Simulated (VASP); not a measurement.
Here is a VASP 6.6.1 calculation.

File INCAR:

```
PREC = Accurate ; ENCUT = 600
EDIFF = 1E-6 ; ISMEAR = 0
SIGMA = 0.02 ; LREAL = F
LASPH = T ; NELM = 120
ALGO = Normal ; ISIF = 2
LWAVE = F ; LCHARG = T
GGA = PE ; LELF = T
LVHAR = T ; NBANDS = 18
GGA_COMPAT = F
```

KPOINTS

```
Automatic mesh
0
Gamma
  6 6 4
```

File POSCAR:

```
Mg2H3
1.0
    5.2130561485      0.0000000000      0.0000000000
   -2.6065280742      4.5146390560      0.0000000000
    0.0000000000      0.0000000000      8.6068305054
Mg H
4 6
Direct
    0.3333333333      0.6666666667      0.0000000000
    0.6666666667      0.3333333333      0.0000000000
    0.0000000000      0.0000000000      0.5000000000
    0.0000000000      0.0000000000      0.0000000000
    0.3336078290      0.0000000000      0.1087420181
    0.0000000000      0.3336078290      0.1087420181
    0.6663921710      0.6663921710      0.1087420181
    0.0000000000      0.6663921710      0.8912579819
    0.6663921710      0.0000000000      0.8912579819
    0.3336078290      0.3336078290      0.8912579819
```

Potentials or basis: VASP PAW PBE potentials, release 64 (Mg, H).

The run is started by

```console
$ cat potpaw_PBE.64/Mg/POTCAR potpaw_PBE.64/H/POTCAR > POTCAR
$ mpirun -np 1 vasp_std > vasp.out
```

Question: Estimate the largest force.

Answer: 0.004 eV/Å.

Question: What does it give for the band gap on the k mesh?

Answer: 1.72 eV (least direct gap 1.96 eV).

Question: Predict the pressure.

Answer: -0.1 GPa.

Forces on the atoms (eV/Å):
```
Mg   0.000  0.000  0.000
Mg   0.000  0.000  0.000
Mg   0.000  0.000  0.000
Mg   0.000  0.000  0.000
H   -0.001  0.000 -0.004
H    0.000 -0.001 -0.004
H    0.000  0.001 -0.004
H    0.000  0.001  0.004
H    0.001  0.000  0.004
H    0.000 -0.001  0.004
```

A k mesh can miss the band edges.

Time and hardware: the PBE single point behind this (10 atoms in its input) took 2.6 min of wall time on one MPI rank of Intel Xeon (Emerald Rapids). The host was shared, so the time is rough.
